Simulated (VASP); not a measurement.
Be2Co:

```
CELL_PARAMETERS angstrom
0.00000 1.91949 5.33254
1.33849 0.00000 5.33254
1.33849 1.91949 0.00000
ATOMIC_POSITIONS crystal
Be 0.33606 0.33606 0.66394
Be 0.66394 0.66394 0.33606
Co 0.00000 0.00000 0.00000
```

Program: VASP 6.6.1. Alike in all runs: task single point; potentials or basis VASP PAW PBE potentials, release 64 (Be, Co); spin collinear, ferromagnetic start; cell as given; cutoff (eV) 600.

Q: Order these runs on this cell by their pressure, lowest first.
A. level PBE; k mesh 4 × 4 × 4; smearing gaussian 0.1 eV
B. level PBE; k mesh 2 × 1 × 6; smearing methfessel-paxton 0.272114 eV
C. level PBE+D3(BJ); k mesh 5 × 5 × 5; smearing gaussian 0.1 eV

A: C (-9.3 GPa), A (-2.5 GPa), B (2.3 GPa).

Caveats: all runs use coarse meshes.

Time and hardware: 3 timed runs behind this (inputs of 3 atoms) took 33 s to 3.9 min of wall time each, on one MPI rank of Intel Xeon 8481C or Intel Xeon Platinum 8259CL (Skylake/Cascade Lake). The hosts were shared with other jobs.
